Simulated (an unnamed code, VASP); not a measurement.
Two plane-wave programs on SrIrO3

INCAR

```
PREC = Accurate ; ENCUT = 600
EDIFF = 1E-6 ; ISMEAR = -1
SIGMA = 0.05 ; LREAL = False
LASPH = True ; NELM = 120
ALGO = Normal ; ISIF = 2
LWAVE = False ; LCHARG = True
LELF = True ; LVHAR = True
NBANDS = 26 ; GGA_COMPAT = False
```

File KPOINTS:

```
Automatic mesh
0
Gamma
  6 6 6
```

Contents of POSCAR:

```
SrIrO3
1.0
    3.9980480000      0.0000000000      0.0000000000
    0.0000000000      3.9980480000      0.0000000000
    0.0000000000      0.0000000000      3.9980480000
Sr Ir O
1 1 3
Direct
    0.0000000000      0.0000000000      0.0000000000
    0.5000000000      0.5000000000      0.5000000000
    0.5000000000      0.5000000000      0.0000000000
    0.5000000000      0.0000000000      0.5000000000
    0.0000000000      0.5500244119      0.5000000000
```

Input for the unnamed code:

```yaml
crystal:
  lattice:
    - [3.998048, 0.0, 0.0]
    - [0.0, 3.998048, 0.0]
    - [0.0, 0.0, 3.998048]
  atoms:
    - { symbol: Sr, position: [0.0, 0.0, 0.0] }
    - { symbol: Ir, position: [0.5, 0.5, 0.5] }
    - { symbol: O, position: [0.5, 0.5, 0.0] }
    - { symbol: O, position: [0.5, 0.0, 0.5] }
    - { symbol: O, position: [0.0, 0.5500244119130135, 0.5] }
basis:
  ecutwfc: 489.804952427784
kpoints:
  mp_grid:
    grid: [6, 6, 6]
hamiltonian:
  xc: lda
  pseudopotentials:
    kind: paw
scf:
  occupations:
    method: fermi_dirac
    width: 0.05
output:
  forces: true
```

Alike in both runs: task single point; functional LDA; k mesh 6 × 6 × 6; occupations fermi-dirac, width 0.05 eV; no spin polarisation.

```csv
,VASP,unnamed code
version,VASP 6.6.1,unnamed code
potentials or method,"VASP PAW LDA potentials, release 64 (Sr_sv, Ir, O), cutoff 600 eV","plane waves, PAW"
valence electrons in the cell,37,45
```

```tsv
	VASP	unnamed code	unnamed code less VASP
rms of the force components (eV/Å)	0.081	0.077	-0.0045
```

LDA's correlation is that of Perdew and Zunger in VASP and of Perdew and Wang (1992) in the unnamed code. Atom by atom the forces differ by 0.018 eV/Å (rms over components). VASP's potentials hold 37 valence electrons a cell and the unnamed code's 45, so a difference there can come from the potentials and not from the codes.

Neither program's run includes spin-orbit coupling.
